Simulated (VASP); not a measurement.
A run of VASP 6.6.1 is set up as follows.

INCAR

```
SYSTEM = Ge
PREC = Accurate
ENCUT = 520
EDIFF = 1E-8
ISMEAR = -1
SIGMA = 0.05
LREAL = .FALSE.
LASPH = .TRUE.
NELM = 100
ALGO = Normal
ISIF = 2
LWAVE = .FALSE.
LCHARG = .FALSE.
GGA = PE
LEFG = .TRUE.
NBANDS = 13
```

Contents of KPOINTS:

```
regular mesh
0
G
  13 13 13
  0 0 0
```

POSCAR

```
Ge
1.0
    2.6754197873      0.0000000000      0.0000000000
    0.0000000000      2.6754197873      0.0000000000
    0.0000000000      0.0000000000      2.6754197873
Ge
1
Direct
    0.0000000000      0.0000000000      0.0000000000
```

Potentials or basis: VASP PAW PBE potentials, release 64 (Ge_d).

Command:

```bash
$ cat potpaw_PBE.64/Ge_d/POTCAR > POTCAR
$ mpirun -np 1 vasp_std > vasp.out
```

(1) Estimate the band gap on the k mesh.

(2) Predict the pressure.

## Answers

(1) zero (band 7 reaches 13.13 eV, above the bottom of band 8 at 4.00 eV).

(2) 3.0 GPa.

Caveat: without QUAD_EFG the Cq values of the log hold for a quadrupole moment of 1 mb, not for the nuclei.

Run time: the VASP run behind this needed 29 s on one MPI rank of Intel Xeon 8259CL. The host was shared, so the time is rough.
